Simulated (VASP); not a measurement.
A run of VASP 6.6.1:

The input INCAR:

```
PREC = Accurate
ENCUT = 520
EDIFF = 1E-8
ISMEAR = -1
SIGMA = 0.05
LREAL = False
LASPH = True
NELM = 100
ALGO = Normal
ISIF = 2
LWAVE = False
LCHARG = False
GGA = PE
LEFG = True
NBANDS = 12
```

Contents of KPOINTS:

```
Automatic mesh
0
Gamma
  12 12 12
```

Contents of POSCAR:

```
Ag
1.0
    2.8054182542      0.0000000000      0.0000000000
    0.0000000000      2.8054182542      0.0000000000
    0.0000000000      0.0000000000      2.8054182542
Ag
1
Direct
    0.0000000000      0.0000000000      0.0000000000
```

Potentials or basis: VASP PAW PBE potentials, release 64 (Ag).

Run with:

```console
$ cat potpaw_PBE.64/Ag/POTCAR > POTCAR
$ mpirun -np 1 vasp_std > vasp.out
```

Hardware: 1 thread of Intel(R) Xeon(R) 6975P-C (Granite Rapids), with other jobs on the host.

Problem. How long does it take, and how much memory?

Solution. It took 8.1 s on 1 thread of Intel(R) Xeon(R) 6975P-C (Granite Rapids), on a shared host, peak memory 0.14 GiB. Counts: scf iterations 13, k points 84.
